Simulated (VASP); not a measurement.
# Pt (Im-3m) in VASP: a series of runs

Runs on Pt. Level: r2SCAN. Tasks: single point, relaxation of cell and atoms.

All numbers are computed with VASP 6.6.1; they aren't measurements. Logs are shortened: lines on timing, memory, paths and dates and some standing lists are left out, and cuts for length are marked.

### Step 1. The cell of the first run

It takes space group Im-3m (No. 229, cubic). The conventional cell has a = 3.168 Å, b = 3.168 Å, c = 3.168 Å, α = 90.00°, β = 90.00°, γ = 90.00°. Within 3.6 Å of Pt (site symmetry m-3m) lie 14 Pt at 2.74 to 3.17 Å.

This isn't the form of Pt at room conditions, which is fcc.

### Step 2. Single point, r2SCAN

POSCAR reads:

```
Pt
1.0
   -1.5842200000      1.5842200000      1.5842200000
    1.5842200000     -1.5842200000      1.5842200000
    1.5842200000      1.5842200000     -1.5842200000
Pt
1
Direct
    0.0000000000      0.0000000000      0.0000000000
```

INCAR.step1 reads:

```
SYSTEM = Pt
PREC     = Accurate       ! precision mode
ENCUT    = 520            ! plane-wave cutoff, eV
ISMEAR   = 0              ! smearing method
SIGMA    = 0.1            ! smearing width, eV
LREAL    = .FALSE.        ! projectors in reciprocal space
LASPH    = .TRUE.         ! aspherical terms in the spheres
NELM     = 100            ! most SCF steps
NBANDS   = 11             ! bands
GGA      = PE             ! functional
ALGO     = Normal         ! electronic algorithm
EDIFF    = 1E-4           ! SCF threshold, eV
LWAVE    = .TRUE.         ! write WAVECAR
LCHARG   = .FALSE.        ! write CHGCAR
```

INCAR.step2 reads:

```
SYSTEM = Pt
PREC     = Accurate       ! precision mode
ENCUT    = 520            ! plane-wave cutoff, eV
EDIFF    = 1E-6           ! SCF threshold, eV
ISMEAR   = 0              ! smearing method
SIGMA    = 0.1            ! smearing width, eV
LREAL    = .FALSE.        ! projectors in reciprocal space
LASPH    = .TRUE.         ! aspherical terms in the spheres
NELM     = 100            ! most SCF steps
ALGO     = Normal         ! electronic algorithm
ISIF     = 2              ! what is computed and relaxed
LWAVE    = .FALSE.        ! write WAVECAR
LCHARG   = .FALSE.        ! write CHGCAR
METAGGA  = R2SCAN         ! meta-GGA
LMIXTAU  = .TRUE.       
NBANDS   = 11             ! bands
ISTART   = 1
```

KPOINTS reads:

```
regular mesh
0
G
  8 8 8
  0 0 0
```

Potentials or basis: VASP PAW PBE potentials, release 64 (Pt).

On the command line:

```sh
$ cat potpaw_PBE.64/Pt/POTCAR > POTCAR
$ cp INCAR.step1 INCAR
$ mpirun -np 1 vasp_std > vasp.out
$ cp INCAR.step2 INCAR
$ mpirun -np 1 vasp_std > vasp.out
```

OUTCAR:

```text
SYSTEM = Pt
   PREC = Accurate
   ENCUT = 520
   EDIFF = 1E-6
   ISMEAR = 0
   LREAL = .FALSE.
   LASPH = .TRUE.
   NELM = 100
   ISIF = 2
   METAGGA = R2SCAN
   ISTART = 1

 ion  position               nearest neighbor table
   1  0.000  0.000  0.000-

  LATTYP: Found a body centered cubic cell.
 ALAT       =     3.1684400000

  Lattice vectors:

 A1 = (  -1.5842200000,   1.5842200000,   1.5842200000)
 A2 = (   1.5842200000,  -1.5842200000,   1.5842200000)
 A3 = (   1.5842200000,   1.5842200000,  -1.5842200000)

Analysis of symmetry for initial positions (statically):
=====================================================================
 Subroutine PRICEL returns:
 Original cell was already a primitive cell.

 Routine SETGRP: Setting up the symmetry group for a
 body centered cubic supercell.

 Subroutine GETGRP returns: Found 48 space group operations
 (whereof 48 operations were pure point group operations)
 out of a pool of 48 trial point group operations.

The static configuration has the point symmetry O_h .

Analysis of symmetry for dynamics (positions and initial velocities):
=====================================================================
 Subroutine PRICEL returns:
 Original cell was already a primitive cell.

 Routine SETGRP: Setting up the symmetry group for a
 body centered cubic supercell.

 Subroutine GETGRP returns: Found 48 space group operations
 (whereof 48 operations were pure point group operations)
 out of a pool of 48 trial point group operations.

The dynamic configuration has the point symmetry O_h .

 Subroutine INISYM returns: Found 48 space group operations
 (whereof 48 operations are pure point group operations),
 and found     1 'primitive' translations

----------------------------------------------------------------------------------------

                                     Primitive cell

  volume of cell :      15.9040

  direct lattice vectors                    reciprocal lattice vectors
    -1.584220000  1.584220000  1.584220000     0.000000000  0.315612731  0.315612731
     1.584220000 -1.584220000  1.584220000     0.315612731  0.000000000  0.315612731
     1.584220000  1.584220000 -1.584220000     0.315612731  0.315612731  0.000000000

  length of vectors
     2.743949530  2.743949530  2.743949530     0.446343804  0.446343804  0.446343804

  position of ions in fractional coordinates (direct lattice)
     0.000000000  0.000000000  0.000000000

  ion indices of the primitive-cell ions
   primitive index   ion index
                 1           1

----------------------------------------------------------------------------------------

 KPOINTS: regular mesh

Automatic generation of k-mesh.
 Grid dimensions read from file:
 generate k-points for:    8    8    8

 Generating k-lattice:

  Cartesian coordinates                     Fractional coordinates (reciprocal lattice)
     0.000000000  0.039451591  0.039451591     0.125000000  0.000000000  0.000000000
     0.039451591  0.000000000  0.039451591     0.000000000  0.125000000  0.000000000
     0.039451591  0.039451591  0.000000000     0.000000000  0.000000000  0.125000000

  Length of vectors
     0.055792976  0.055792976  0.055792976

  Shift w.r.t. Gamma in fractional coordinates (k-lattice)
     0.000000000  0.000000000  0.000000000

 Subroutine IBZKPT returns following result:
 ===========================================

 Found     29 irreducible k-points:

 Following reciprocal coordinates:
            Coordinates               Weight
  0.000000  0.000000  0.000000      1.000000
  0.125000  0.000000  0.000000     12.000000
  0.250000  0.000000  0.000000     12.000000
  0.375000  0.000000  0.000000     12.000000
  0.500000  0.000000  0.000000      6.000000
  0.125000  0.125000  0.000000     24.000000
[... 16 lines left out ...]
 -0.250000  0.250000  0.250000      6.000000
 -0.375000  0.375000  0.250000     24.000000
 [... further k-points ...]
   k-points           NKPTS =     29   k-points in BZ     NKDIM =     29   number of bands    NBANDS=     11
   number of dos      NEDOS =    301   number of ions     NIONS =      1
   total plane-waves  NPLWV =   8000
   dimension x,y,z NGX =    20 NGY =   20 NGZ =   20
   dimension x,y,z NGXF=    40 NGYF=   40 NGZF=   40
   ions per type =               1
   NGX,Y,Z   is equivalent  to a cutoff of  12.12, 12.12, 12.12 a.u.
   NGXF,Y,Z  is equivalent  to a cutoff of  24.23, 24.23, 24.23 a.u.
 SYSTEM =  Pt
   PREC   = accura    normal or accurate (medium, high low for compatibility)
   ISTART =      1    job   : 0-new  1-cont  2-samecut
   ICHARG =      0    charge: 1-file 2-atom 10-const
   ISPIN  =      1    spin polarized calculation?
   LNONCOLLINEAR =      F non collinear calculations
   LSORBIT =      F    spin-orbit coupling
   LASPH  =      T    aspherical Exc in radial PAW
   ENCUT  =  520.0 eV  38.22 Ry    6.18 a.u.   5.10  5.10  5.10*2*pi/ulx,y,z
   NELM   =    100;   NELMIN=  2; NELMDL=  0     # of ELM steps
   EDIFF  = 0.1E-05   stopping-criterion for ELM
   LREAL  =      F    real-space projection
   EDIFFG = 0.1E-04   stopping-criterion for IOM
   NSW    =      0    number of steps for IOM
   IBRION =     -1    ionic relax: 0-MD 1-quasi-New 2-CG
   NFREE  =      0    steps in history (QN), initial steepest desc. (CG)
   ISIF   =      2    stress and relaxation
   ISYM   =      2    0-nonsym 1-usesym 2-fastsym
   POTIM  = 0.5000    time-step for ionic-motion
   TEBEG  =    0.0;   TEEND  =   0.0 temperature during run
   PSTRESS=    0.0 pullay stress
   NELECT =      10.0000    total number of electrons
   NUPDOWN=      -1.0000    fix difference up-down
   EMIN   =  10.00;   EMAX   =-10.00  energy-range for DOS
   EFERMI =   0.00;   METHOD = LEGACY
   ISMEAR =     0;   SIGMA  =   0.10  broadening in eV -4-tet -1-fermi 0-gaus
   EFERMI_NEDOS =   21; number of points for ismear=-14 and -15
   IALGO  =     38    algorithm
   IMIX   =      4    mixing-type and parameters
     AMIX     =   0.40;   BMIX     =  1.00
     AMIX_MAG =   1.60;   BMIX_MAG =  1.00
  volume/ion in A,a.u.               =      15.90       107.33
  Fermi-wavevector in a.u.,A,eV,Ry     =   1.402510  2.650360 26.763132  1.967035
  Thomas-Fermi vector in A             =   2.525265
   LORBIT       =      0    0 simple, 1 ext, 2 COOP (PROOUT), +10 PAW based schemes
   METAGGA = R2SCAN    functional components
   LHFCALC =     F    Hartree Fock is set to
   AEXX    =    0.0000 exact exchange contribution
   IVDW    =     0    specifies the selected vdW correction
   LEPSILON=     F    determine dielectric tensor
   LRPA    =     F    only Hartree local field effects (RPA)
 non-spin polarized calculation
 Gauss-broadening in eV      SIGMA  =   0.10
  energy-cutoff  :      520.00
  volume of cell :       15.90
 maximum number of plane-waves:       439
   NGX = 11   NGY = 11   NGZ = 11

 number of electron      10.0000000 magnetization

 Free energy of the ion-electron system (eV)
  ---------------------------------------------------
  ext. energy  EPLUGINS =         0.00000000
  ---------------------------------------------------
  free energy    TOTEN  =       -51.33763349 eV

  energy without entropy =      -51.32276171  energy(sigma->0) =      -51.33019760

 E-fermi :   9.9225     XC(G=0): -14.2215

 val. band max:        9.9068209331   @ k =  -0.3750   0.3750   0.1250
 cond. band min:       9.9233838981   @ k =  -0.3750   0.5000   0.1250
 fundamental gap:      0.0165629649
 Fermi energy:         9.9224554795

 k-point     1 :       0.0000    0.0000    0.0000
  band No.  band energies     occupation
      1       0.1831      2.00000
      2       6.2915      2.00000
      3       6.2915      2.00000
      4       6.2915      2.00000
      5       8.7673      2.00000
      6       8.7673      2.00000
      7      27.9289      0.00000
      8      27.9289      0.00000
      9      27.9289      0.00000
     10      38.2525      0.00000
     11      38.2525      0.00000

 k-point     2 :       0.1250    0.0000    0.0000
  band No.  band energies     occupation
      1       0.8241      2.00000
      2       6.0516      2.00000
      3       6.2843      2.00000
      4       6.8089      2.00000
      5       8.5043      2.00000
      6       8.7858      2.00000
      7      28.0764      0.00000
      8      28.1144      0.00000
      9      28.8612      0.00000
     10      34.2392      0.00000
     11      34.3449      0.00000

 k-point     3 :       0.2500    0.0000    0.0000
  band No.  band energies     occupation
      1       2.3496      2.00000
      2       5.5150      2.00000
      3       6.3598      2.00000
      4       8.2257      2.00000
      5       8.3466      2.00000
      6       8.8663      2.00000
      7      25.0037      0.00000
      8      26.7842      0.00000
      9      31.3276      0.00000
     10      32.2606      0.00000
     11      33.3863      0.00000

 k-point     4 :       0.3750    0.0000    0.0000
  band No.  band energies     occupation
      1       3.1569      2.00000
      2       5.0283      2.00000
      3       7.8910      2.00000
      4       8.7272      2.00000
      5       9.0020      2.00000
      6      10.0146      0.19235
      7      19.6643      0.00000
      8      24.7336      0.00000
      9      28.1691      0.00000
     10      34.3374      0.00000
     11      34.6681      0.00000
[... 239 lines left out ...]
 k-point    22 :       0.2500    0.2500    0.2500
  band No.  band energies     occupation
      1       5.5104      2.00000
      2       5.5104      2.00000
      3       5.5104      2.00000
      4       9.1439      2.00000
      5       9.1439      2.00000
      6      14.8975      0.00000
      7      19.7167      0.00000
      8      19.7167      0.00000
      9      19.7167      0.00000
     10      39.2447      0.00000
     11      39.2447      0.00000

 k-point    23 :      -0.2500    0.2500    0.2500
  band No.  band energies     occupation
      1       4.1527      2.00000
      2       5.8610      2.00000
      3       7.0537      2.00000
      4       7.0537      2.00000
      5       8.1335      2.00000
      6       9.8530      1.67392
      7      25.1545      0.00000
      8      26.9686      0.00000
      9      26.9686      0.00000
     10      28.4061      0.00000
     11      37.0933      0.00000

 k-point    24 :      -0.3750    0.3750    0.2500
  band No.  band energies     occupation
      1       4.6017      2.00000
      2       5.1542      2.00000
      3       7.0650      2.00000
      4       7.7274      2.00000
      5       9.6695      1.99965
      6      11.6497      0.00000
      7      21.0935      0.00000
      8      23.9995      0.00000
      9      26.4310      0.00000
     10      29.5789      0.00000
     11      36.2669      0.00000

 [... further k-points ...]
[... 5 lines left out ...]
  --------------------------------------------------------------------------------------
  -------------------------------------------------------------------------------------
  Total       -0.4512543     -0.4512543     -0.4512543     -0.0000000     -0.0000000      0.0000000
  in kB      -45.4595901    -45.4595901    -45.4595901     -0.0000000     -0.0000000      0.0000000
  external PRESSURE =     -45.4595901 kB  Pullay stress =       0.0000000 kB

 VOLUME and BASIS-vectors are now :
 -----------------------------------------------------------------------------
  energy-cutoff  :      520.00
  volume of cell :       15.90
      direct lattice vectors                 reciprocal lattice vectors
    -1.584220000  1.584220000  1.584220000     0.000000000  0.315612731  0.315612731
     1.584220000 -1.584220000  1.584220000     0.315612731  0.000000000  0.315612731
     1.584220000  1.584220000 -1.584220000     0.315612731  0.315612731  0.000000000

 POSITION                                       TOTAL-FORCE (eV/Angst)
 -----------------------------------------------------------------------------------
      0.00000      0.00000      0.00000         0.000000      0.000000      0.000000
 -----------------------------------------------------------------------------------
    total drift:                                0.000000     -0.000000      0.000000

  FREE ENERGIE OF THE ION-ELECTRON SYSTEM (eV)
  ---------------------------------------------------
  free  energy   TOTEN  =       -51.3376334936 eV

  energy  without entropy=      -51.3227617141  energy(sigma->0) =      -51.33019760
```

Run time: 8.5 s. Hardware: 1 thread of Intel Xeon 6975P-C (Granite Rapids), shared host; peak memory 0.13 GiB.

What came out:

```yaml
Free_energy: -51.3376 eV
Pressure: -4.5 GPa
Band_gap_on_the_k_mesh: zero (bands 5 and 6 overlap by 2.10 eV)
```

Caveat: the cell stands under tension; the PAW data sets were made with another functional, which shifts forces and pressure a little; spin-orbit coupling is left out, which moves the levels of the heavy elements.

### Step 3. Single point, r2SCAN

This run uses another cell than the first one, of 15.48 Å³/atom.

POSCAR reads:

```
Pt
1.0
   -1.5700424211      1.5700424211      1.5700424211
    1.5700424211     -1.5700424211      1.5700424211
    1.5700424211      1.5700424211     -1.5700424211
Pt
1
Direct
    0.0000000000      0.0000000000      0.0000000000
```

INCAR.step1 reads:

```
PREC = Accurate
ENCUT = 520
ISMEAR = 0
SIGMA = 0.1
LREAL = F
LASPH = T
NELM = 100
NBANDS = 11
GGA = PE
ALGO = Normal
EDIFF = 1E-4
LWAVE = T
LCHARG = F
```

INCAR.step2 reads:

```
PREC = Accurate
ENCUT = 520
EDIFF = 1E-7
ISMEAR = 0
SIGMA = 0.1
LREAL = F
LASPH = T
NELM = 100
ALGO = Normal
ISIF = 2
LWAVE = F
LCHARG = F
METAGGA = R2SCAN
LMIXTAU = T
NBANDS = 11
ISTART = 1
```

KPOINTS reads:

```
regular mesh
0
Gamma
  24 24 24
```

Potentials or basis: VASP PAW PBE potentials, release 64 (Pt).

On the command line:

```sh
$ cat potpaw_PBE.64/Pt/POTCAR > POTCAR
$ cp INCAR.step1 INCAR
$ mpirun -np 1 vasp_std > vasp.out
$ cp INCAR.step2 INCAR
$ mpirun -np 1 vasp_std > vasp.out
```

Run time: 80 s. Hardware: 1 thread of Intel Xeon 6975P-C (Granite Rapids), shared host; peak memory 0.18 GiB.

The run converged. Its results:

```
Free energy            : -51.4083 eV
Pressure               : 0.6 GPa
Band gap on the k mesh : zero (bands 5 and 6 overlap by 2.41 eV)
```

Levels at points of the mesh, in eV from the Fermi level:
```
           k point  band 3  band 4  band 5  band 6  band 7  band 8
(0.00, 0.00, 0.00)   -3.75   -3.75   -1.17   -1.17   18.06   18.06
(0.50, 0.00, 0.00)   -1.34   -0.84    0.36    1.12    6.77   14.05
(0.50, 0.50, 0.50)    0.56    0.56    0.56    8.14    8.14    8.14
```

Caveat: the PAW data sets were made with another functional, which shifts forces and pressure a little; spin-orbit coupling is left out, which moves the levels of the heavy elements.

(Continued in part 2 of 2.)
